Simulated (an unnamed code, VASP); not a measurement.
**Two plane-wave programs on Ir**

```xyz
2
Lattice="2.9638 0.0000 0.0000 -1.4819 2.5668 0.0000 0.0000 0.0000 3.8455" Properties=species:S:1:pos:R:3 pbc="T T T"
Ir    1.4819    0.8556    2.8841
Ir    0.0000    1.7112    0.9614
```

Alike in both runs: task single point; functional PBE; k mesh 24 × 24 × 12; occupations gaussian, width 0.15 eV; no spin polarisation.

|  | VASP | unnamed code |
| --- | --- | --- |
| version | VASP 6.6.1 | unnamed code |
| potentials or method | VASP PAW PBE potentials, release 64 (Ir) | scalar-relativistic, plane waves, PAW |
| plane-wave cutoff (eV) | 520 | 420 |
| valence electrons in the cell | 18 | 34 |

|  | VASP | unnamed code | unnamed code less VASP |
| --- | --- | --- | --- |
| gap on the k mesh at the Fermi level (eV) | none | none | - |
| pressure (GPa) | 16.6 | 16.1 | -0.56 |
| traceless stress, the component that is largest in VASP (GPa) | 33.78 | 33.87 | +0.100 |

A gap of «none» marks a metal or a gap that the smearing closes. With one functional, cell and mesh, what is left measures potentials, basis and numerics. VASP's potentials hold 18 valence electrons a cell and the unnamed code's 34, so a difference there can come from the potentials and not from the codes.

Spin-orbit coupling is off throughout.

Cost of the runs:

|  | VASP | unnamed code |
| --- | --- | --- |
| wall time | not given | 27 s |
| run on | 1 core | 1 thread |
| processor | Intel Xeon 6975P-C (Granite Rapids) | AMD EPYC (Zen 3) |
| launch command | `mpirun -np 1 vasp_std > vasp.out` | `dft run input.yaml --threads 1 --pin off --max-ram 2560MiB --backend cpu --events-out ev --progress --plain --runs-dir out` |

Each run was timed once on a host shared with other jobs, which can slow it. A run may also have computed things that aren't shown. The unnamed code was a development build. These times show the scale of the cost.
